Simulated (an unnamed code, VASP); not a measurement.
## One calculation of KSi2, two programs

Contents of INCAR:

```
PREC = Accurate
ENCUT = 600
EDIFF = 1E-6
ISMEAR = 0
SIGMA = 0.1
LREAL = F
LASPH = T
NELM = 80
ALGO = Normal
ISIF = 3
LWAVE = F
LCHARG = F
GGA = PE
IBRION = 2
NSW = 90
EDIFFG = -0.04
```

The input KPOINTS:

```
regular mesh
0
Gamma
  6 6 6
```

Contents of POSCAR:

```
KSi2
1.0
    0.0000000000      3.1916598912      3.1916598912
    3.1916598912      0.0000000000      3.1916598912
    3.1916598912      3.1916598912      0.0000000000
K Si
1 2
Direct
    0.0000000000      0.0000000000      0.0000000000
    0.2500000000      0.2500000000      0.2500000000
    0.7500000000      0.7500000000      0.7500000000
```

Input for the unnamed code:

```yaml
crystal:
  lattice:
    - [0.0, 3.1916598912, 3.1916598912]
    - [3.1916598912, 0.0, 3.1916598912]
    - [3.1916598912, 3.1916598912, 0.0]
  atoms:
    - { symbol: K, position: [0.0, 0.0, 0.0] }
    - { symbol: Si, position: [0.25, 0.25, 0.25] }
    - { symbol: Si, position: [0.75, 0.75, 0.75] }
basis:
  ecutwfc: 420
kpoints:
  mp_grid: { grid: [6, 6, 6] }
hamiltonian:
  xc: pbe
scf:
  occupations: { method: gaussian, width: 0.1 }
  lower_state_search: "off"
output:
  forces: true
  stress: true
  eigenvalues: true
relax:
  adjacent_minimum: "off"
  f_tol: 0.04
  max_steps: 70
  cell: { stress_tol: 0.4 }
```

Alike in both runs: task relaxation of cell and atoms; functional PBE; k mesh 6 × 6 × 6; occupations gaussian, width 0.1 eV; no spin polarisation.

|  | VASP | unnamed code |
| --- | --- | --- |
| version | VASP 6.6.1 | unnamed code |
| potentials or method | VASP PAW PBE potentials, release 64 (K_sv, Si), cutoff 600 eV | scalar-relativistic, plane waves, PAW |
| valence electrons in the cell | 17 | 17 |

|  | VASP | unnamed code | unnamed code less VASP |
| --- | --- | --- | --- |
| gap on the k mesh at the Fermi level, each at its own relaxed structure (eV) | none | none | - |
| relaxed volume (Å³/atom) | 28.40 | 27.94 | -0.454 |
| relaxed length of the cell vector where the two differ most in proportion (Å) | 4.939 | 4.912 | -0.0265 |

A gap of «none» marks a metal or a gap that the smearing closes.

Noted on VASP's run: the volume moved by over 15 %.

Run times:

- unnamed code: 6.1 s of wall time on 1 thread of an Arm Neoverse V1, started by `dft run input.yaml --threads 1 --pin off --max-ram 2560MiB --backend cpu --events-out ev --progress --plain --runs-dir out`.

Each run was timed once on a host shared with other jobs, which can slow it. The unnamed code's time covers its whole relaxation, of 5 steps. The unnamed code was a development build.
